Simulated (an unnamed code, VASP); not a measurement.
# CdSe: VASP beside the unnamed code

INCAR

```
PREC = Accurate ; ENCUT = 520
EDIFF = 1E-6 ; ISMEAR = 0
SIGMA = 0.02 ; LREAL = False
LASPH = True ; NELM = 100
ALGO = Normal ; ISIF = 2
LWAVE = False ; LCHARG = True
GGA = PE ; LELF = True
LVHAR = True ; NBANDS = 26
```

The input KPOINTS:

```
Automatic mesh
0
Gamma
  12 12 6
```

POSCAR

```
CdSe
1.0
    4.3837936038      0.0000000029      0.0000000000
   -2.1918968044      3.7964766244      0.0000000000
    0.0000000000      0.0000000000      7.1529442911
Cd Se
2 2
Direct
    0.6666666667      0.3333333333     -0.0003824329
    0.3333333333      0.6666666667      0.4996175671
    0.6666666667      0.3333333333      0.3753824329
    0.3333333333      0.6666666667      0.8753824329
```

Input for the unnamed code:

```yaml
crystal:
  lattice:
    - [4.3837936038, 2.9e-09, 0.0]
    - [-2.1918968044, 3.7964766244, 0.0]
    - [0.0, 0.0, 7.1529442911]
  atoms:
    - { symbol: Cd, position: [0.6666666667, 0.3333333333, -0.0003824329] }
    - { symbol: Cd, position: [0.3333333333, 0.6666666667, 0.4996175671] }
    - { symbol: Se, position: [0.6666666667, 0.3333333333, 0.3753824329] }
    - { symbol: Se, position: [0.3333333333, 0.6666666667, 0.8753824329] }
basis:
  ecutwfc: 420
kpoints:
  mp_grid: { grid: [12, 12, 6] }
  band_path:
    path:
      - [[0.0, 0.0, 0.0], [0.5, 0.0, 0.0], [0.33333333, 0.33333333, 0.0], [0.0, 0.0, 0.0], [0.0, 0.0, 0.5], [0.5, 0.0, 0.5], [0.33333333, 0.33333333, 0.5], [0.0, 0.0, 0.5]]
      - [[0.5, 0.0, 0.5], [0.5, 0.0, 0.0]]
      - [[0.33333333, 0.33333333, 0.5], [0.33333333, 0.33333333, 0.0]]
    npoints: 14
hamiltonian:
  xc: pbe
scf:
  occupations: { method: gaussian, width: 0.02 }
  n_extra_bands: 10
output:
  forces: true
  stress: true
  eigenvalues: true
  populations: true
  dos: { projected: true, de: 0.02, nscf_kmesh: { grid: [18, 18, 9] } }
  bader: true
  write_density: true
  write_potential: true
  elf: true
  volumetric_format: npy
```

Alike in both runs: task single point; functional PBE; k mesh 12 × 12 × 6; occupations gaussian, width 0.02 eV; no spin polarisation.

```csv
,VASP,unnamed code
version,VASP 6.6.1,unnamed code
potentials or method,"VASP PAW PBE potentials, release 64 (Cd, Se)","scalar-relativistic, plane waves, PAW"
plane-wave cutoff (eV),520,420
valence electrons in the cell,36,72
```

```csv
,VASP,unnamed code,unnamed code less VASP
gap on the k mesh at the Fermi level (eV),0.54,0.54,+0.002
least direct gap on the mesh (eV),0.54,0.54,+0.002
pressure (GPa),0.2,0.0,-0.24
```

VASP's potentials hold 36 valence electrons a cell and the unnamed code's 72, so a difference there can come from the potentials and not from the codes.

How long it took:

|  | VASP | unnamed code |
| --- | --- | --- |
| wall time | not given | 120 s |
| run on | 1 core | 1 thread |
| processor | Intel Xeon Platinum 8375C (Ice Lake) | Intel Xeon Platinum 8488C (Sapphire Rapids) |
| launch command | `mpirun -np 1 vasp_std > vasp.out` | `dft run input.yaml --threads 1 --pin off --max-ram 2560MiB --backend cpu --events-out ev --progress --plain --runs-dir out` |

Each time is that of a single run on a host shared with other jobs, which can slow it. A run may also have computed things that aren't shown. The unnamed code was a development build. These times show the scale of the cost.
